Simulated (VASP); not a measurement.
# CsI (Fm-3m) in VASP: a series of runs

The runs below take CsI through single point, with r2SCAN.

All numbers are computed with VASP 6.6.1; they aren't measurements. Logs are shortened: lines on timing, memory, paths and dates and some standing lists are left out, and cuts for length are marked.

### 1 The cell of the first run

Symmetry: Fm-3m, No. 225, cubic system. Conventional cell: a = 6.665 Å, b = 6.665 Å, c = 6.665 Å, α = 90.00°, β = 90.00°, γ = 90.00°. Cs (site symmetry m-3m) has 6 I at 3.33 Å within 4.4 Å. I (site symmetry m-3m) has 6 Cs at 3.33 Å within 4.4 Å.

### 2 Single point, r2SCAN

POSCAR reads:

```
CsI
1.0
    3.3322942765      3.3322942765      0.0000000000
   -3.3322942765      3.3322942765      0.0000000000
    0.0000000000      3.3322942765      3.3322942765
Cs I
1 1
Direct
    0.0000000000      0.0000000000      0.0000000000
    0.5000000000      0.5000000000      0.0000000000
```

INCAR.step1 reads:

```
PREC = Accurate
ENCUT = 550
ISMEAR = 0
SIGMA = 0.01
LREAL = F
LASPH = T
NELM = 120
NBANDS = 15
GGA = PE
ALGO = Normal
EDIFF = 1E-5
LWAVE = T
LCHARG = F
GGA_COMPAT = F
```

INCAR.step2 reads:

```
PREC = Accurate
ENCUT = 550
EDIFF = 1E-6
ISMEAR = 0
SIGMA = 0.01
LREAL = F
LASPH = T
NELM = 120
ALGO = Normal
ISIF = 2
LWAVE = F
LCHARG = F
METAGGA = R2SCAN
LMIXTAU = T
NBANDS = 15
ISTART = 1
GGA_COMPAT = F
```

KPOINTS reads:

```
regular mesh
0
Gamma
  6 6 6
```

Potentials or basis: VASP PAW PBE potentials, release 64 (Cs_sv, I).

Started as:

```
> cat potpaw_PBE.64/Cs_sv/POTCAR potpaw_PBE.64/I/POTCAR > POTCAR
> cp INCAR.step1 INCAR
> mpirun -np 1 vasp_std > vasp.out
> cp INCAR.step2 INCAR
> mpirun -np 1 vasp_std > vasp.out
```

OUTCAR:

```text
PREC = Accurate
   ENCUT = 550
   EDIFF = 1E-6
   ISMEAR = 0
   LREAL = F
   LASPH = T
   NELM = 120
   ISIF = 2
   METAGGA = R2SCAN
   ISTART = 1

 ion  position               nearest neighbor table
   1  0.000  0.000  0.000-   2 3.33   2 3.33   2 3.33   2 3.33   2 3.33   2 3.33
   2  0.500  0.500  0.000-   1 3.33   1 3.33   1 3.33   1 3.33   1 3.33   1 3.33

  LATTYP: Found a face centered cubic cell.
 ALAT       =     6.6645885530

  Lattice vectors:

 A1 = (   0.0000000000,   3.3322942765,   3.3322942765)
 A2 = (   3.3322942765,   0.0000000000,   3.3322942765)
 A3 = (   3.3322942765,   3.3322942765,   0.0000000000)

Analysis of symmetry for initial positions (statically):
=====================================================================
 Subroutine PRICEL returns:
 Original cell was already a primitive cell.

 Routine SETGRP: Setting up the symmetry group for a
 face centered cubic supercell.

 Subroutine GETGRP returns: Found 48 space group operations
 (whereof 48 operations were pure point group operations)
 out of a pool of 48 trial point group operations.

The static configuration has the point symmetry O_h .

Analysis of symmetry for dynamics (positions and initial velocities):
=====================================================================
 Subroutine PRICEL returns:
 Original cell was already a primitive cell.

 Routine SETGRP: Setting up the symmetry group for a
 face centered cubic supercell.

 Subroutine GETGRP returns: Found 48 space group operations
 (whereof 48 operations were pure point group operations)
 out of a pool of 48 trial point group operations.

The dynamic configuration has the point symmetry O_h .

 Subroutine INISYM returns: Found 48 space group operations
 (whereof 48 operations are pure point group operations),
 and found     1 'primitive' translations

----------------------------------------------------------------------------------------

                                     Primitive cell

  volume of cell :      74.0048

  direct lattice vectors                    reciprocal lattice vectors
     3.332294276  3.332294276  0.000000000     0.150046772  0.150046772 -0.150046772
    -3.332294276  3.332294276  0.000000000    -0.150046772  0.150046772 -0.150046772
     0.000000000  3.332294276  3.332294276     0.000000000  0.000000000  0.300093544

  length of vectors
     4.712575760  4.712575760  4.712575760     0.259888633  0.259888633  0.300093544

  position of ions in fractional coordinates (direct lattice)
     0.000000000  0.000000000  0.000000000
     0.500000000  0.500000000  0.000000000

  ion indices of the primitive-cell ions
   primitive index   ion index
                 1           1
                 2           2

----------------------------------------------------------------------------------------

 KPOINTS: regular mesh

Automatic generation of k-mesh.
 Grid dimensions read from file:
 generate k-points for:    6    6    6

 Generating k-lattice:

  Cartesian coordinates                     Fractional coordinates (reciprocal lattice)
     0.025007795  0.025007795 -0.025007795     0.166666667  0.000000000  0.000000000
    -0.025007795  0.025007795 -0.025007795     0.000000000  0.166666667  0.000000000
     0.000000000  0.000000000  0.050015591     0.000000000  0.000000000  0.166666667

  Length of vectors
     0.043314772  0.043314772  0.050015591

  Shift w.r.t. Gamma in fractional coordinates (k-lattice)
     0.000000000  0.000000000  0.000000000

 Subroutine IBZKPT returns following result:
 ===========================================

 Found     16 irreducible k-points:

 Following reciprocal coordinates:
            Coordinates               Weight
  0.000000  0.000000  0.000000      1.000000
  0.166667  0.000000  0.000000      8.000000
  0.333333  0.000000  0.000000      8.000000
  0.500000  0.000000  0.000000      4.000000
  0.166667  0.166667  0.000000     12.000000
  0.333333  0.166667  0.000000     24.000000
[... 8 lines left out ...]
  0.500000  0.333333  0.166667     24.000000
  0.500000  0.500000  0.166667     12.000000
   k-points           NKPTS =     16   k-points in BZ     NKDIM =     16   number of bands    NBANDS=     15
   number of dos      NEDOS =    301   number of ions     NIONS =      2
   total plane-waves  NPLWV =  46656
   dimension x,y,z NGX =    36 NGY =   36 NGZ =   36
   dimension x,y,z NGXF=    72 NGYF=   72 NGZF=   72
   ions per type =               1   1
   NGX,Y,Z   is equivalent  to a cutoff of  12.70, 12.70, 12.70 a.u.
   NGXF,Y,Z  is equivalent  to a cutoff of  25.40, 25.40, 25.40 a.u.
 SYSTEM =  unknown system
   PREC   = accura    normal or accurate (medium, high low for compatibility)
   ISTART =      1    job   : 0-new  1-cont  2-samecut
   ICHARG =      0    charge: 1-file 2-atom 10-const
   ISPIN  =      1    spin polarized calculation?
   LNONCOLLINEAR =      F non collinear calculations
   LSORBIT =      F    spin-orbit coupling
   LASPH  =      T    aspherical Exc in radial PAW
   ENCUT  =  550.0 eV  40.42 Ry    6.36 a.u.   9.01  9.01  9.01*2*pi/ulx,y,z
   NELM   =    120;   NELMIN=  2; NELMDL=  0     # of ELM steps
   EDIFF  = 0.1E-05   stopping-criterion for ELM
   LREAL  =      F    real-space projection
   EDIFFG = 0.1E-04   stopping-criterion for IOM
   NSW    =      0    number of steps for IOM
   IBRION =     -1    ionic relax: 0-MD 1-quasi-New 2-CG
   NFREE  =      0    steps in history (QN), initial steepest desc. (CG)
   ISIF   =      2    stress and relaxation
   ISYM   =      2    0-nonsym 1-usesym 2-fastsym
   POTIM  = 0.5000    time-step for ionic-motion
   TEBEG  =    0.0;   TEEND  =   0.0 temperature during run
   PSTRESS=    0.0 pullay stress
   NELECT =      16.0000    total number of electrons
   NUPDOWN=      -1.0000    fix difference up-down
   EMIN   =  10.00;   EMAX   =-10.00  energy-range for DOS
   EFERMI =   0.00;   METHOD = LEGACY
   ISMEAR =     0;   SIGMA  =   0.01  broadening in eV -4-tet -1-fermi 0-gaus
   EFERMI_NEDOS =   21; number of points for ismear=-14 and -15
   IALGO  =     38    algorithm
   IMIX   =      4    mixing-type and parameters
     AMIX     =   0.40;   BMIX     =  1.00
     AMIX_MAG =   1.60;   BMIX_MAG =  1.00
  volume/ion in A,a.u.               =      37.00       249.70
  Fermi-wavevector in a.u.,A,eV,Ry     =   0.982565  1.856779 13.135538  0.965435
  Thomas-Fermi vector in A             =   2.113658
   LORBIT       =      0    0 simple, 1 ext, 2 COOP (PROOUT), +10 PAW based schemes
   METAGGA = R2SCAN    functional components
   LHFCALC =     F    Hartree Fock is set to
   AEXX    =    0.0000 exact exchange contribution
   IVDW    =     0    specifies the selected vdW correction
   LEPSILON=     F    determine dielectric tensor
   LRPA    =     F    only Hartree local field effects (RPA)
 non-spin polarized calculation
 Gauss-broadening in eV      SIGMA  =   0.01
  energy-cutoff  :      550.00
  volume of cell :       74.00
 maximum number of plane-waves:      2200
   NGX = 17   NGY = 17   NGZ = 17

 number of electron      15.9999998 magnetization

 Free energy of the ion-electron system (eV)
  ---------------------------------------------------
  ext. energy  EPLUGINS =         0.00000000
  ---------------------------------------------------
  free energy    TOTEN  =       -51.80537125 eV

  energy without entropy =      -51.80537125  energy(sigma->0) =      -51.80537125

 E-fermi :   2.2280     XC(G=0):  -9.1869

 val. band max:        2.0865031102   @ k =   0.5000   0.5000   0.0000
 cond. band min:       5.6322843670   @ k =   0.5000   0.5000   0.0000
 fundamental gap:      3.5457812568
 Fermi energy:         2.2279511827

 k-point     1 :       0.0000    0.0000    0.0000
  band No.  band energies     occupation
      1     -18.1172      2.00000
      2      -9.1847      2.00000
      3      -4.5922      2.00000
      4      -4.5922      2.00000
      5      -4.5922      2.00000
      6       1.9280      2.00000
      7       1.9280      2.00000
      8       1.9280      2.00000
      9       7.5557      0.00000
     10       7.5557      0.00000
     11       7.5557      0.00000
     12       7.7308      0.00000
     13       8.6548      0.00000
     14       8.6548      0.00000
     15      11.1840      0.00000

 k-point     2 :       0.1667    0.0000    0.0000
  band No.  band energies     occupation
      1     -18.0903      2.00000
      2      -9.3105      2.00000
      3      -4.5825      2.00000
      4      -4.5825      2.00000
      5      -4.4577      2.00000
      6       1.3930      2.00000
      7       1.6040      2.00000
      8       1.6040      2.00000
      9       7.5261      0.00000
     10       7.9802      0.00000
     11       7.9802      0.00000
     12       8.6419      0.00000
     13       9.4703      0.00000
     14       9.4704      0.00000
     15      12.3873      0.00000

 k-point     3 :       0.3333    0.0000    0.0000
  band No.  band energies     occupation
      1     -18.0355      2.00000
      2      -9.5485      2.00000
      3      -4.5606      2.00000
      4      -4.5606      2.00000
      5      -4.1904      2.00000
      6       0.5381      2.00000
      7       1.0628      2.00000
      8       1.0628      2.00000
      9       7.9887      0.00000
     10       9.1822      0.00000
     11       9.1822      0.00000
     12      10.0839      0.00000
     13      11.4222      0.00000
     14      11.4222      0.00000
     15      14.0011      0.00000

 k-point     4 :       0.5000    0.0000    0.0000
  band No.  band energies     occupation
      1     -18.0074      2.00000
      2      -9.6620      2.00000
      3      -4.5483      2.00000
      4      -4.5483      2.00000
      5      -4.0535      2.00000
      6       0.1665      2.00000
      7       0.8276      2.00000
      8       0.8276      2.00000
      9       8.8839      0.00000
     10       9.6523      0.00000
     11      10.6516      0.00000
     12      10.6516      0.00000
     13      11.5847      0.00000
     14      11.5848      0.00000
     15      13.8881      0.00000
[... 163 lines left out ...]
 k-point    14 :       0.3333    0.3333    0.1667
  band No.  band energies     occupation
      1     -18.0040      2.00000
      2      -9.4554      2.00000
      3      -5.0181      2.00000
      4      -4.8356      2.00000
      5      -4.4234      2.00000
      6       0.8611      2.00000
      7       1.2298      2.00000
      8       1.9101      2.00000
      9       6.9793      0.00000
     10       9.4912      0.00000
     11      10.1875      0.00000
     12      10.4924      0.00000
     13      11.4255      0.00000
     14      12.4769      0.00000
     15      13.6008      0.00000

 k-point    15 :       0.5000    0.3333    0.1667
  band No.  band energies     occupation
      1     -17.9868      2.00000
      2      -9.4595      2.00000
      3      -5.1092      2.00000
      4      -5.0411      2.00000
      5      -4.3322      2.00000
      6       0.7104      2.00000
      7       1.6091      2.00000
      8       1.7172      2.00000
      9       8.0296      0.00000
     10       8.1668      0.00000
     11      11.0779      0.00000
     12      11.1068      0.00000
     13      11.5380      0.00000
     14      12.7887      0.00000
     15      13.6141      0.00000

 k-point    16 :       0.5000    0.5000    0.1667
  band No.  band energies     occupation
      1     -17.9807      2.00000
      2      -9.3460      2.00000
      3      -5.3997      2.00000
      4      -5.1234      2.00000
      5      -4.5122      2.00000
      6       1.0971      2.00000
      7       1.9841      2.00000
      8       2.0163      2.00000
      9       6.6935      0.00000
     10       9.2589      0.00000
     11      10.3875      0.00000
     12      11.1930      0.00000
     13      12.2829      0.00000
     14      12.3791      0.00000
     15      13.7053      0.00000

------------------------ aborting loop because EDIFF is reached ----------------------------------------

  FORCE on cell =-STRESS in cart. coord.  units (eV):
  Direction    XX          YY          ZZ          XY          YZ          ZX
  --------------------------------------------------------------------------------------
  -------------------------------------------------------------------------------------
  Total        6.9880917      6.9880917      6.9880917     -0.0000000      0.0000000     -0.0000000
  in kB      151.2896237    151.2896237    151.2896237     -0.0000000      0.0000000     -0.0000000
  external PRESSURE =     151.2896237 kB  Pullay stress =       0.0000000 kB

 VOLUME and BASIS-vectors are now :
 -----------------------------------------------------------------------------
  energy-cutoff  :      550.00
  volume of cell :       74.00
      direct lattice vectors                 reciprocal lattice vectors
     3.332294276  3.332294276  0.000000000     0.150046772  0.150046772 -0.150046772
    -3.332294276  3.332294276  0.000000000    -0.150046772  0.150046772 -0.150046772
     0.000000000  3.332294276  3.332294276     0.000000000  0.000000000  0.300093544

 POSITION                                       TOTAL-FORCE (eV/Angst)
 -----------------------------------------------------------------------------------
      0.00000      0.00000      0.00000        -0.000000      0.000000      0.000000
      0.00000      3.33229      0.00000         0.000000     -0.000000      0.000000
 -----------------------------------------------------------------------------------
    total drift:                               -0.000000      0.000000     -0.000000

  FREE ENERGIE OF THE ION-ELECTRON SYSTEM (eV)
  ---------------------------------------------------
  free  energy   TOTEN  =       -51.8053712527 eV

  energy  without entropy=      -51.8053712527  energy(sigma->0) =      -51.80537125
```

Run time: 1.9 min. Hardware: 1 thread of Intel Xeon 8259CL, shared host; peak memory 0.22 GiB.

Results:

- Free energy: -51.8054 eV
- Pressure: 15.1 GPa
- Band gap on the k mesh: 3.55 eV

Caveat: the cell stands under pressure; the PAW data sets were made with another functional, which shifts forces and pressure a little; spin-orbit coupling is left out, which moves the levels of the heavy elements. A k mesh can miss the band edges.

### 3 Single point, r2SCAN

This run uses another cell than the first one, of 40.20 Å³/atom.

POSCAR reads:

```
CsI
1.0
    3.4257157794      3.4257157794      0.0000000000
   -3.4257157794      3.4257157794      0.0000000000
    0.0000000000      3.4257157794      3.4257157794
Cs I
1 1
Direct
    0.0000000000      0.0000000000      0.0000000000
    0.5000000000      0.5000000000      0.0000000000
```

INCAR.step1 reads:

```
SYSTEM = CsI
  ALGO = Normal
  EDIFF = 1E-5
  ENCUT = 550
  GGA = PE
  GGA_COMPAT = .False.
  ISMEAR = 0
  LASPH = .True.
  LCHARG = .False.
  LREAL = .False.
  LWAVE = .True.
  NBANDS = 15
  NELM = 120
  PREC = Accurate
  SIGMA = 0.01
```

INCAR.step2 reads:

```
SYSTEM = CsI
  ALGO = Normal
  EDIFF = 1E-6
  ENCUT = 550
  GGA_COMPAT = .False.
  ISIF = 2
  ISMEAR = 0
  ISTART = 1
  LASPH = .True.
  LCHARG = .False.
  LMIXTAU = .True.
  LREAL = .False.
  LWAVE = .False.
  METAGGA = R2SCAN
  NBANDS = 15
  NELM = 120
  PREC = Accurate
  SIGMA = 0.01
```

KPOINTS reads:

```
k-points
0
Gamma
  6 6 6
  0 0 0
```

Potentials or basis: VASP PAW PBE potentials, release 64 (Cs_sv, I).

Started as:

```
> cat potpaw_PBE.64/Cs_sv/POTCAR potpaw_PBE.64/I/POTCAR > POTCAR
> cp INCAR.step1 INCAR
> mpirun -np 1 vasp_std > vasp.out
> cp INCAR.step2 INCAR
> mpirun -np 1 vasp_std > vasp.out
```

It took 3.7 min on 1 thread of Intel Xeon 8259CL, shared host; peak memory 0.26 GiB.

The run converged. Its results:

* Free energy: -52.3055 eV
* Pressure: 10.1 GPa
* Band gap on the k mesh: 3.95 eV

Levels at points of the mesh, in eV from the valence-band top:
```csv
k point,band 4,band 5,band 6,band 7,band 8,band 9,band 10,band 11,band 12,band 13
"(0.00, 0.00, 0.00)",-6.55,-6.55,-0.05,-0.05,-0.05,5.46,5.75,5.75,5.75,6.77
"(0.50, 0.00, 0.00)",-6.52,-6.17,-1.58,-0.95,-0.95,6.82,7.55,8.59,8.59,9.49
"(0.50, 0.50, 0.00)",-6.84,-6.84,-0.06,0.00,0.00,3.95,7.97,7.98,9.44,9.88
```

Caveat: the cell stands under pressure; the PAW data sets were made with another functional, which shifts forces and pressure a little; spin-orbit coupling is left out, which moves the levels of the heavy elements. A k mesh can miss the band edges.
